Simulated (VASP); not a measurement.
# KBr (I4/mmm) in VASP: a series of runs, part 2 of 2

VASP 6.6.1.

**5. Single point, r2SCAN (strain +0.0750 x Voigt [1, 1, 0, 0, 0, 0])**

File POSCAR:

```
KBr
1.0
    0.0000000000      3.5394375000      3.2925000000
    3.5394375000      0.0000000000      3.2925000000
    3.5394375000      3.5394375000      0.0000000000
K Br
1 1
Direct
    0.0000000000      0.0000000000      0.0000000000
    0.5000000000      0.5000000000      0.5000000000
```

File INCAR.step1:

```
SYSTEM = KBr
PREC = Accurate
ENCUT = 520
ISMEAR = 0
SIGMA = 0.05
LREAL = .FALSE.
LASPH = .TRUE.
NELM = 60
NBANDS = 15
GGA = PE
ALGO = Normal
EDIFF = 1E-4
LWAVE = .TRUE.
LCHARG = .FALSE.
```

File INCAR.step2:

```
SYSTEM = KBr
PREC = Accurate
ENCUT = 520
EDIFF = 1E-7
ISMEAR = 0
SIGMA = 0.05
LREAL = .FALSE.
LASPH = .TRUE.
NELM = 60
ALGO = Normal
ISIF = 2
LWAVE = .FALSE.
LCHARG = .FALSE.
METAGGA = R2SCAN
LMIXTAU = .TRUE.
NBANDS = 15
ISTART = 1
```

File KPOINTS:

```
regular mesh
0
G
  6 6 6
  0 0 0
```

Command:

```bash
> cat potpaw_PBE.64/K_sv/POTCAR potpaw_PBE.64/Br/POTCAR > POTCAR
> cp INCAR.step1 INCAR
> mpirun -np 1 vasp_std > vasp.out
> cp INCAR.step2 INCAR
> mpirun -np 1 vasp_std > vasp.out
```

Run time: 1.9 min. Hardware: 1 thread of AMD EPYC 9R45 (Zen 5), shared host; peak memory 0.21 GiB.

It converged, with:

| Item | Value |
| --- | --- |
| Free energy | -23.1777 eV |
| Pressure | -1.4 GPa |
| Band gap on the k mesh | 4.71 eV |

Stress tensor (GPa, compression positive):
```
-1.82  0.00  0.00
 0.00 -1.82  0.00
 0.00  0.00 -0.46
```

Levels at points of the mesh, in eV from the valence-band top:
```
           k point  band 4  band 5  band 6  band 7  band 8  band 9  band 10  band 11  band 12  band 13
(0.00, 0.00, 0.00)  -11.90  -11.88    0.00    0.00    0.00    4.71     8.07     8.07     8.47     8.92
(0.50, 0.00, 0.00)  -11.89  -11.66   -0.93   -0.24   -0.24    6.82     8.31    10.10    10.14    10.20
(0.50, 0.50, 0.00)  -11.92  -11.92   -0.64   -0.29   -0.29    6.40     7.62     9.62    10.07    10.12
(0.50, 0.00, 0.50)  -11.91  -11.90   -0.70   -0.24   -0.19    6.53     7.49     9.22     9.92    10.11
```

Caveat: the cell differs from its parent crystal (strain +0.0750 x Voigt [1, 1, 0, 0, 0, 0]); the PAW data sets were made with another functional, which shifts forces and pressure a little.

**6. Single point, r2SCAN (strain +0.0875 x Voigt [1, 1, 0, 0, 0, 0])**

File POSCAR:

```
KBr
1.0
    0.0000000000      3.5805937500      3.2925000000
    3.5805937500      0.0000000000      3.2925000000
    3.5805937500      3.5805937500      0.0000000000
K Br
1 1
Direct
    0.0000000000      0.0000000000      0.0000000000
    0.5000000000      0.5000000000      0.5000000000
```

File INCAR.step1:

```
SYSTEM = KBr
ALGO     = Normal         ! electronic algorithm
EDIFF    = 1E-4           ! SCF threshold, eV
ENCUT    = 520            ! plane-wave cutoff, eV
GGA      = PE             ! functional
ISMEAR   = 0              ! smearing method
LASPH    = .TRUE.         ! aspherical terms in the spheres
LCHARG   = .FALSE.        ! write CHGCAR
LREAL    = .FALSE.        ! projectors in reciprocal space
LWAVE    = .TRUE.         ! write WAVECAR
NBANDS   = 15             ! bands
NELM     = 100            ! most SCF steps
PREC     = Accurate       ! precision mode
SIGMA    = 0.05           ! smearing width, eV
```

File INCAR.step2:

```
SYSTEM = KBr
ALGO     = Normal         ! electronic algorithm
EDIFF    = 1E-6           ! SCF threshold, eV
ENCUT    = 520            ! plane-wave cutoff, eV
ISIF     = 2              ! what is computed and relaxed
ISMEAR   = 0              ! smearing method
ISTART   = 1            
LASPH    = .TRUE.         ! aspherical terms in the spheres
LCHARG   = .FALSE.        ! write CHGCAR
LMIXTAU  = .TRUE.       
LREAL    = .FALSE.        ! projectors in reciprocal space
LWAVE    = .FALSE.        ! write WAVECAR
METAGGA  = R2SCAN         ! meta-GGA
NBANDS   = 15             ! bands
NELM     = 100            ! most SCF steps
PREC     = Accurate       ! precision mode
SIGMA    = 0.05           ! smearing width, eV
```

File KPOINTS:

```
k-points
0
G
  6 6 6
  0 0 0
```

Potentials or basis: VASP PAW PBE potentials, release 64 (K_sv, Br).

Command:

```bash
> cat potpaw_PBE.64/K_sv/POTCAR potpaw_PBE.64/Br/POTCAR > POTCAR
> cp INCAR.step1 INCAR
> mpirun -np 1 vasp_std > vasp.out
> cp INCAR.step2 INCAR
> mpirun -np 1 vasp_std > vasp.out
```

Wall time 1.7 min (1 thread of AMD EPYC 9R45 (Zen 5), shared host); peak memory 0.22 GiB.

The run converged. Its results:

```yaml
Free_energy: -23.1552 eV
Pressure: -1.5 GPa
Band_gap_on_the_k_mesh: 4.66 eV
```

Stress tensor (GPa, compression positive):
```
-1.96  0.00  0.00
 0.00 -1.96  0.00
 0.00  0.00 -0.55
```

Levels at points of the mesh, in eV from the valence-band top:
| k point | band 4 | band 5 | band 6 | band 7 | band 8 | band 9 | band 10 | band 11 | band 12 | band 13 |
| --- | --- | --- | --- | --- | --- | --- | --- | --- | --- | --- |
| (0.00, 0.00, 0.00) | -11.95 | -11.93 | 0.00 | 0.00 | 0.00 | 4.66 | 8.05 | 8.05 | 8.50 | 8.87 |
| (0.50, 0.00, 0.00) | -11.94 | -11.71 | -0.89 | -0.23 | -0.23 | 6.78 | 8.22 | 9.99 | 10.07 | 10.14 |
| (0.50, 0.50, 0.00) | -11.97 | -11.97 | -0.61 | -0.29 | -0.29 | 6.40 | 7.57 | 9.55 | 10.05 | 10.05 |
| (0.50, 0.00, 0.50) | -11.96 | -11.95 | -0.67 | -0.23 | -0.17 | 6.55 | 7.41 | 9.08 | 9.88 | 10.05 |

Caveat: the cell differs from its parent crystal (strain +0.0875 x Voigt [1, 1, 0, 0, 0, 0]); the PAW data sets were made with another functional, which shifts forces and pressure a little.

**7. Single point, r2SCAN (strain +0.1000 x Voigt [1, 1, 0, 0, 0, 0])**

File POSCAR:

```
KBr
1.0
    0.0000000000      3.6217500000      3.2925000000
    3.6217500000      0.0000000000      3.2925000000
    3.6217500000      3.6217500000      0.0000000000
K Br
1 1
Direct
    0.0000000000      0.0000000000      0.0000000000
    0.5000000000      0.5000000000      0.5000000000
```

File INCAR.step1:

```
SYSTEM = KBr
PREC = Accurate
ENCUT = 520
ISMEAR = 0
SIGMA = 0.05
LREAL = .FALSE.
LASPH = .TRUE.
NELM = 80
NBANDS = 15
GGA = PE
ALGO = Normal
EDIFF = 1E-4
LWAVE = .TRUE.
LCHARG = .FALSE.
```

File INCAR.step2:

```
SYSTEM = KBr
PREC = Accurate
ENCUT = 520
EDIFF = 1E-6
ISMEAR = 0
SIGMA = 0.05
LREAL = .FALSE.
LASPH = .TRUE.
NELM = 80
ALGO = Normal
ISIF = 2
LWAVE = .FALSE.
LCHARG = .TRUE.
METAGGA = R2SCAN
LMIXTAU = .TRUE.
LELF = .TRUE.
LVHAR = .TRUE.
NBANDS = 15
ISTART = 1
```

File KPOINTS:

```
regular mesh
0
G
  6 6 6
  0 0 0
```

Command:

```bash
> cat potpaw_PBE.64/K_sv/POTCAR potpaw_PBE.64/Br/POTCAR > POTCAR
> cp INCAR.step1 INCAR
> mpirun -np 1 vasp_std > vasp.out
> cp INCAR.step2 INCAR
> mpirun -np 1 vasp_std > vasp.out
```

It took 99 s on 1 thread of AMD EPYC 9R45 (Zen 5), shared host; peak memory 0.22 GiB.

Results (log left out):

```yaml
Free_energy: -23.1310 eV
Pressure: -1.6 GPa
Band_gap_on_the_k_mesh: 4.61 eV
```

Stress tensor (GPa, compression positive):
```
-2.06  0.00  0.00
 0.00 -2.06  0.00
 0.00  0.00 -0.63
```

Levels at points of the mesh, in eV from the valence-band top:
| k point | band 5 | band 6 | band 7 | band 8 | band 9 | band 10 | band 11 | band 12 |
| --- | --- | --- | --- | --- | --- | --- | --- | --- |
| (0.00, 0.00, 0.00) | -11.98 | -0.01 | 0.00 | 0.00 | 4.61 | 8.02 | 8.02 | 8.52 |
| (0.50, 0.00, 0.00) | -11.75 | -0.86 | -0.22 | -0.22 | 6.73 | 8.12 | 9.88 | 10.00 |
| (0.50, 0.50, 0.00) | -12.02 | -0.59 | -0.28 | -0.28 | 6.40 | 7.52 | 9.47 | 9.98 |
| (0.50, 0.00, 0.50) | -12.00 | -0.65 | -0.23 | -0.16 | 6.57 | 7.32 | 8.94 | 9.82 |

Caveat: the cell differs from its parent crystal (strain +0.1000 x Voigt [1, 1, 0, 0, 0, 0]); the PAW data sets were made with another functional, which shifts forces and pressure a little.

**8. The runs side by side**

| cell | gap on the mesh (eV) | pressure (GPa) |
| --- | --- | --- |
| a = 4.430, b = 4.430, c = 4.191 Å, angles 61.8, 61.8, 56.5°, 2 atoms | 5.61 | 7.2 |
| a = 4.485, b = 4.485, c = 4.307 Å, angles 61.3, 61.3, 57.4°, 2 atoms | 5.51 | 4.5 |
| a = 4.774, b = 4.774, c = 4.889 Å, angles 59.2, 59.2, 61.6°, 2 atoms | 4.83 | -1.0 |
| a = 4.834, b = 4.834, c = 5.006 Å, angles 58.8, 58.8, 62.4°, 2 atoms | 4.71 | -1.4 |
| a = 4.864, b = 4.864, c = 5.064 Å, angles 58.6, 58.6, 62.7°, 2 atoms | 4.66 | -1.5 |
| a = 4.895, b = 4.895, c = 5.122 Å, angles 58.5, 58.5, 63.1°, 2 atoms | 4.61 | -1.6 |

Alike in all rows: task single point; level r2SCAN; potentials or basis VASP PAW PBE potentials, release 64 (K_sv, Br); no spin polarisation; k mesh 6 × 6 × 6; cutoff (eV) 520; smearing gaussian 0.05 eV.

Caveats: the PAW data sets were made with another functional, which shifts forces and pressure a little; the stress differs along the axes, from 1 to 10 GPa (at least some runs); the stress differs along the axes, from 1 to 6 GPa (at least some runs).

Total energies depend on the potentials used, so only differences within one code and one set of settings carry meaning.
